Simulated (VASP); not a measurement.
Runs of VASP 6.6.1 on SnO. The structure is that of space group Pmn2_1 (No. 31), or close to it. The cells are those of the table. 

```csv
cell,gap on the mesh (eV),pressure (GPa),largest force (eV/Å)
"a = 3.450, b = 5.834, c = 3.994 Å, 4 atoms",(b),-5.7,0.60
"a = 3.250, b = 5.497, c = 4.499 Å, 4 atoms",1.23,-3.3,0.28
"a = 3.542, b = 5.990, c = 3.788 Å, 4 atoms",1.24,(a),0.94
"a = 3.157, b = 5.340, c = 4.768 Å, 4 atoms",1.12,-2.6,0.43
```

Alike in all rows: task single point; level PBEsol+D3(BJ); potentials or basis VASP PAW PBE potentials, release 64 (Sn_d, O); no spin polarisation; k mesh 10 × 6 × 8; cutoff (eV) 520; smearing gaussian 0.05 eV.

Problem. Fill in the values left out.

Solution. (a) -7.2; (b) 1.34.

Caveats: the PAW data sets were made with another functional, which shifts forces and pressure a little; spin-orbit coupling is left out, which moves the levels of the heavy elements; the cell stands under tension (at least some runs).

A k mesh can miss the band edges, and the runs leave out spin-orbit coupling on Sn.

Cost: 4 timed runs behind this (PBEsol+D3(BJ) single point; inputs of 4 atoms) took 7 to 7.9 min of wall time each, on one MPI rank of virtual AMD Turin. Launch command: `mpirun -np 1 vasp_std > vasp.out`. The hosts were shared with other jobs.
